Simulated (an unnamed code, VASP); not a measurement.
## KBr in VASP and in the unnamed code

```xyz
4
Lattice="4.5172 0.0000 0.0000 -2.2586 3.9120 0.0000 0.0000 0.0000 7.9533" Properties=species:S:1:pos:R:3 pbc="T T T"
K     0.0000    0.0000    0.0000
K     0.0000    0.0000    3.9766
Br    0.0000    2.6080    1.9883
Br    2.2586    1.3040    5.9650
```

Alike in both runs: functional PBEsol; k mesh 6 × 6 × 3; occupations gaussian, width 0.02 eV; no spin polarisation.

The unnamed code relaxed the structure, and its values are those at the end. VASP's run is a single point on that final structure, the one shown.

|  | VASP | unnamed code |
| --- | --- | --- |
| version | VASP 6.6.1 | unnamed code |
| potentials or method | VASP PAW PBE potentials, release 64 (K_sv, Br) | scalar-relativistic, plane waves, PAW |
| plane-wave cutoff (eV) | 520 | 420 |
| valence electrons in the cell | 32 | 32 |

```csv
,VASP,unnamed code,unnamed code less VASP
gap on the k mesh at the Fermi level (eV),4.27,4.27,+0.003
least direct gap on the mesh (eV),4.27,4.27,+0.003
pressure (GPa),0.1,0.0,-0.05
```

VASP's potentials were made for PBE, not for PBEsol.

How long it took:

|  | VASP | unnamed code |
| --- | --- | --- |
| wall time | not given | 11 s |
| run on | 1 core | 1 thread |
| processor | AMD EPYC 9R45 (Zen 5) | Arm Neoverse V2 |
| launch command | `mpirun -np 1 vasp_std > vasp.out` | `dft run input.yaml --threads 1 --pin off --max-ram 2560MiB --backend cpu --events-out ev --progress --plain --runs-dir out` |

Each time is that of a single run on a shared host, so it is rough. The unnamed code's time covers its whole relaxation, of 4 steps. The unnamed code was a development build. These times show the scale of the cost.
